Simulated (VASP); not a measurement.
# HfN (I-4m2) in VASP: single point with PBEsol

Aim: the single point of HfN with PBEsol.

Program: VASP 6.6.1. These are calculated values, not measurements. Logs are shortened: lines on timing, memory, paths and dates and some standing lists are left out, and cuts for length are marked.

## (1) The cell of the first run

Symmetry: I-4m2, No. 119, tetragonal system. Conventional cell: a = 3.545 Å, b = 3.545 Å, c = 4.867 Å, α = 90.00°, β = 90.00°, γ = 90.00°. Within 2.8 Å of Hf (site symmetry -4m2) lie 4 N at 2.15 Å. N (site symmetry -4m2) has 4 Hf at 2.15 Å within 2.8 Å.

## (2) Single point, PBEsol (strain +0.030 along x and y, +0.000 along z)

INCAR reads:

```
PREC = Accurate
ENCUT = 520
EDIFF = 1E-7
ISMEAR = 0
SIGMA = 0.15
LREAL = False
LASPH = True
NELM = 60
ALGO = Normal
ISIF = 2
LWAVE = False
LCHARG = False
GGA = PS
NBANDS = 14
```

KPOINTS reads:

```
regular mesh
0
Gamma
  22 22 22
```

POSCAR reads:

```
HfN
1.0
    0.0000000000      2.5065401481      2.4335341244
    2.5065401481      0.0000000000      2.4335341244
    2.5065401481      2.5065401481      0.0000000000
Hf N
1 1
Direct
    0.0000000000      0.0000000000      0.0000000000
    0.7500000000      0.7500000000      0.7500000000
```

Potentials or basis: VASP PAW PBE potentials, release 64 (Hf_pv, N).

On the command line:

```bash
$ cat potpaw_PBE.64/Hf_pv/POTCAR potpaw_PBE.64/N/POTCAR > POTCAR
$ mpirun -np 1 vasp_std > vasp.out
```

OUTCAR:

```text
PREC = Accurate
   ENCUT = 520
   EDIFF = 1E-7
   ISMEAR = 0
   LREAL = False
   LASPH = True
   NELM = 60
   ISIF = 2
   GGA = PS

 ion  position               nearest neighbor table
   1  0.000  0.000  0.000-   2 2.15   2 2.15   2 2.15   2 2.15
   2  0.750  0.750  0.750-   1 2.15   1 2.15   1 2.15   1 2.15

  LATTYP: Found a body centered tetragonal cell.
 ALAT       =     3.5447830721
 C/A-ratio  =     1.3730228761

  Lattice vectors:

 A1 = (   0.0000000000,  -2.5065401481,  -2.4335341244)
 A2 = (   0.0000000000,   2.5065401481,  -2.4335341244)
 A3 = (   2.5065401481,   0.0000000000,   2.4335341244)

Analysis of symmetry for initial positions (statically):
=====================================================================
 Subroutine PRICEL returns:
 Original cell was already a primitive cell.

 Routine SETGRP: Setting up the symmetry group for a
 body centered tetragonal supercell.

 Subroutine GETGRP returns: Found  8 space group operations
 (whereof  8 operations were pure point group operations)
 out of a pool of 16 trial point group operations.

The static configuration has the point symmetry D_2d.

Analysis of symmetry for dynamics (positions and initial velocities):
=====================================================================
 Subroutine PRICEL returns:
 Original cell was already a primitive cell.

 Routine SETGRP: Setting up the symmetry group for a
 body centered tetragonal supercell.

 Subroutine GETGRP returns: Found  8 space group operations
 (whereof  8 operations were pure point group operations)
 out of a pool of 16 trial point group operations.

The dynamic configuration has the point symmetry D_2d.

 Subroutine INISYM returns: Found  8 space group operations
 (whereof  8 operations are pure point group operations),
 and found     1 'primitive' translations

----------------------------------------------------------------------------------------

                                     Primitive cell

  volume of cell :      30.5785

  direct lattice vectors                    reciprocal lattice vectors
     0.000000000  2.506540148  2.433534124    -0.199478153  0.199478153  0.205462498
     2.506540148  0.000000000  2.433534124     0.199478153 -0.199478153  0.205462498
     2.506540148  2.506540148  0.000000000     0.199478153  0.199478153 -0.205462498

  length of vectors
     3.493541448  3.493541448  3.544783072     0.348995566  0.348995566  0.348995566

  position of ions in fractional coordinates (direct lattice)
     0.000000000  0.000000000  0.000000000
     0.750000000  0.750000000  0.750000000

  ion indices of the primitive-cell ions
   primitive index   ion index
                 1           1
                 2           2

----------------------------------------------------------------------------------------

 KPOINTS: regular mesh

Automatic generation of k-mesh.
 Grid dimensions read from file:
 generate k-points for:   22   22   22

 Generating k-lattice:

  Cartesian coordinates                     Fractional coordinates (reciprocal lattice)
    -0.009067189  0.009067189  0.009339204     0.045454545  0.000000000  0.000000000
     0.009067189 -0.009067189  0.009339204     0.000000000  0.045454545  0.000000000
     0.009067189  0.009067189 -0.009339204    -0.000000000 -0.000000000  0.045454545

  Length of vectors
     0.015863435  0.015863435  0.015863435

  Shift w.r.t. Gamma in fractional coordinates (k-lattice)
     0.000000000  0.000000000  0.000000000

 Subroutine IBZKPT returns following result:
 ===========================================

 Found    834 irreducible k-points:

 Following reciprocal coordinates:
            Coordinates               Weight
  0.000000  0.000000  0.000000      1.000000
  0.045455  0.000000  0.000000      8.000000
  0.090909  0.000000  0.000000      8.000000
  0.136364 -0.000000  0.000000      8.000000
  0.181818 -0.000000  0.000000      8.000000
  0.227273 -0.000000  0.000000      8.000000
[... 16 lines left out ...]
  0.500000  0.045455  0.000000      8.000000
 -0.454545  0.045455  0.000000      8.000000
 [... further k-points ...]
   k-points           NKPTS =    834   k-points in BZ     NKDIM =    834   number of bands    NBANDS=     14
   number of dos      NEDOS =    301   number of ions     NIONS =      2
   total plane-waves  NPLWV =  21952
   dimension x,y,z NGX =    28 NGY =   28 NGZ =   28
   dimension x,y,z NGXF=    56 NGYF=   56 NGZF=   56
   ions per type =               1   1
   NGX,Y,Z   is equivalent  to a cutoff of  13.32, 13.32, 13.13 a.u.
   NGXF,Y,Z  is equivalent  to a cutoff of  26.65, 26.65, 26.26 a.u.
 SYSTEM =  unknown system
   PREC   = accura    normal or accurate (medium, high low for compatibility)
   ISTART =      0    job   : 0-new  1-cont  2-samecut
   ICHARG =      2    charge: 1-file 2-atom 10-const
   ISPIN  =      1    spin polarized calculation?
   LNONCOLLINEAR =      F non collinear calculations
   LSORBIT =      F    spin-orbit coupling
   LASPH  =      T    aspherical Exc in radial PAW
   ENCUT  =  520.0 eV  38.22 Ry    6.18 a.u.   6.50  6.50  6.59*2*pi/ulx,y,z
   NELM   =     60;   NELMIN=  2; NELMDL= -5     # of ELM steps
   EDIFF  = 0.1E-06   stopping-criterion for ELM
   LREAL  =      F    real-space projection
   EDIFFG = 0.1E-05   stopping-criterion for IOM
   NSW    =      0    number of steps for IOM
   IBRION =     -1    ionic relax: 0-MD 1-quasi-New 2-CG
   NFREE  =      0    steps in history (QN), initial steepest desc. (CG)
   ISIF   =      2    stress and relaxation
   ISYM   =      2    0-nonsym 1-usesym 2-fastsym
   POTIM  = 0.5000    time-step for ionic-motion
   TEBEG  =    0.0;   TEEND  =   0.0 temperature during run
   PSTRESS=    0.0 pullay stress
   NELECT =      15.0000    total number of electrons
   NUPDOWN=      -1.0000    fix difference up-down
   EMIN   =  10.00;   EMAX   =-10.00  energy-range for DOS
   EFERMI =   0.00;   METHOD = LEGACY
   ISMEAR =     0;   SIGMA  =   0.15  broadening in eV -4-tet -1-fermi 0-gaus
   EFERMI_NEDOS =   21; number of points for ismear=-14 and -15
   IALGO  =     38    algorithm
   IMIX   =      4    mixing-type and parameters
     AMIX     =   0.40;   BMIX     =  1.00
     AMIX_MAG =   1.60;   BMIX_MAG =  1.00
  volume/ion in A,a.u.               =      15.29       103.18
  Fermi-wavevector in a.u.,A,eV,Ry     =   1.291119  2.439861 22.680758  1.666989
  Thomas-Fermi vector in A             =   2.422909
   LORBIT       =      0    0 simple, 1 ext, 2 COOP (PROOUT), +10 PAW based schemes
   GGA     = PS    functional components
   LHFCALC =     F    Hartree Fock is set to
   AEXX    =    0.0000 exact exchange contribution
   IVDW    =     0    specifies the selected vdW correction
   LEPSILON=     F    determine dielectric tensor
   LRPA    =     F    only Hartree local field effects (RPA)
 non-spin polarized calculation
 Gauss-broadening in eV      SIGMA  =   0.15
  energy-cutoff  :      520.00
  volume of cell :       30.58
 maximum number of plane-waves:       849
 NGX is ok and might be reduce to    28

 number of electron      14.9999998 magnetization

 Free energy of the ion-electron system (eV)
  ---------------------------------------------------
  ext. energy  EPLUGINS =         0.00000000
  ---------------------------------------------------
  free energy    TOTEN  =       -22.19364061 eV

  energy without entropy =      -22.18608039  energy(sigma->0) =      -22.18986050

 E-fermi :   5.3601     XC(G=0): -11.2410

 val. band max:        5.3586699481   @ k =  -0.3182   0.2273   0.1818
 cond. band min:       5.3624428417   @ k =   0.1364  -0.0000   0.0455
 fundamental gap:      0.0037728937
 Fermi energy:         5.3600548612

 k-point     1 :       0.0000    0.0000    0.0000
  band No.  band energies     occupation
      1     -25.8276      2.00000
      2     -25.8208      2.00000
      3     -25.8208      2.00000
      4     -10.5783      2.00000
      5       0.0321      2.00000
      6       0.0321      2.00000
      7       0.1100      2.00000
      8       4.5405      2.00000
      9       7.2981      0.00000
     10       7.6530      0.00000
     11      11.5686      0.00000
     12      11.5686      0.00000
     13      12.0154      0.00000
     14      17.6744      0.00000

 k-point     2 :       0.0455    0.0000    0.0000
  band No.  band energies     occupation
      1     -25.8335      2.00000
      2     -25.8247      2.00000
      3     -25.8221      2.00000
      4     -10.5549      2.00000
      5      -0.0069      2.00000
      6       0.0461      2.00000
      7       0.1113      2.00000
      8       4.6581      2.00000
      9       7.2659      0.00000
     10       7.6135      0.00000
     11      11.5463      0.00000
     12      11.6202      0.00000
     13      12.0263      0.00000
     14      17.5030      0.00000

 k-point     3 :       0.0909    0.0000    0.0000
  band No.  band energies     occupation
      1     -25.8579      2.00000
      2     -25.8287      2.00000
      3     -25.8258      2.00000
      4     -10.4869      2.00000
      5      -0.1348      2.00000
      6       0.0865      2.00000
      7       0.1476      2.00000
      8       4.9833      1.99962
      9       7.1837      0.00000
     10       7.5112      0.00000
     11      11.4412      0.00000
     12      11.7525      0.00000
     13      12.0871      0.00000
     14      16.9895      0.00000
[... 324 lines left out ...]
 k-point    23 :       0.5000    0.0455    0.0000
  band No.  band energies     occupation
      1     -26.2323      2.00000
      2     -25.8849      2.00000
      3     -25.8786      2.00000
      4      -9.5366      2.00000
      5      -0.2929      2.00000
      6       0.5638      2.00000
      7       0.6621      2.00000
      8       6.7410      0.00000
      9       7.8415      0.00000
     10       7.9734      0.00000
     11       9.5039      0.00000
     12      10.4143      0.00000
     13      10.5891      0.00000
     14      14.3631      0.00000

 k-point    24 :      -0.4545    0.0455    0.0000
  band No.  band energies     occupation
      1     -26.2290      2.00000
      2     -25.8831      2.00000
      3     -25.8798      2.00000
      4      -9.5425      2.00000
      5      -0.2994      2.00000
      6       0.5575      2.00000
      7       0.6640      2.00000
      8       6.7573      0.00000
      9       7.8040      0.00000
     10       7.9059      0.00000
     11       9.5298      0.00000
     12      10.5426      0.00000
     13      10.5814      0.00000
     14      14.3067      0.00000

 [... further k-points ...]

------------------------ aborting loop because EDIFF is reached ----------------------------------------

  FORCE on cell =-STRESS in cart. coord.  units (eV):
  Direction    XX          YY          ZZ          XY          YZ          ZX
  --------------------------------------------------------------------------------------
  -------------------------------------------------------------------------------------
  Total       -2.4922725     -2.4922725     -1.6699826      0.0000000      0.0000000      0.0000000
  in kB     -130.5838122   -130.5838122    -87.4995361      0.0000000      0.0000000      0.0000000
  external PRESSURE =    -116.2223868 kB  Pullay stress =       0.0000000 kB

 VOLUME and BASIS-vectors are now :
 -----------------------------------------------------------------------------
  energy-cutoff  :      520.00
  volume of cell :       30.58
      direct lattice vectors                 reciprocal lattice vectors
     0.000000000  2.506540148  2.433534124    -0.199478153  0.199478153  0.205462498
     2.506540148  0.000000000  2.433534124     0.199478153 -0.199478153  0.205462498
     2.506540148  2.506540148  0.000000000     0.199478153  0.199478153 -0.205462498

 POSITION                                       TOTAL-FORCE (eV/Angst)
 -----------------------------------------------------------------------------------
      0.00000      0.00000      0.00000        -0.000000     -0.000000      0.000000
      3.75981      3.75981      3.65030         0.000000      0.000000      0.000000
 -----------------------------------------------------------------------------------
    total drift:                                0.000000      0.000000      0.000000

  FREE ENERGIE OF THE ION-ELECTRON SYSTEM (eV)
  ---------------------------------------------------
  free  energy   TOTEN  =       -22.1936406102 eV

  energy  without entropy=      -22.1860803877  energy(sigma->0) =      -22.18986050
```

Wall time 2.7 min (1 thread of Intel Xeon 6975P-C (Granite Rapids), shared host); peak memory 0.47 GiB.

Results:

```yaml
Free_energy: -22.1936 eV
Pressure: -11.6 GPa
Band_gap_on_the_k_mesh: zero (an odd number of electrons rules out a gap without spin polarisation)
```

Stress tensor (GPa, compression positive):
```
-13.06   0.00   0.00
  0.00 -13.06   0.00
  0.00   0.00  -8.75
```

Caveat: the cell differs from its parent crystal (strain +0.030 along x and y, +0.000 along z); the cell stands under tension; the PAW data sets were made with another functional, which shifts forces and pressure a little; spin-orbit coupling is left out, which moves the levels of the heavy elements; an odd number of electrons without spin polarisation forces a metal; a magnetic or distorted state may lie lower.
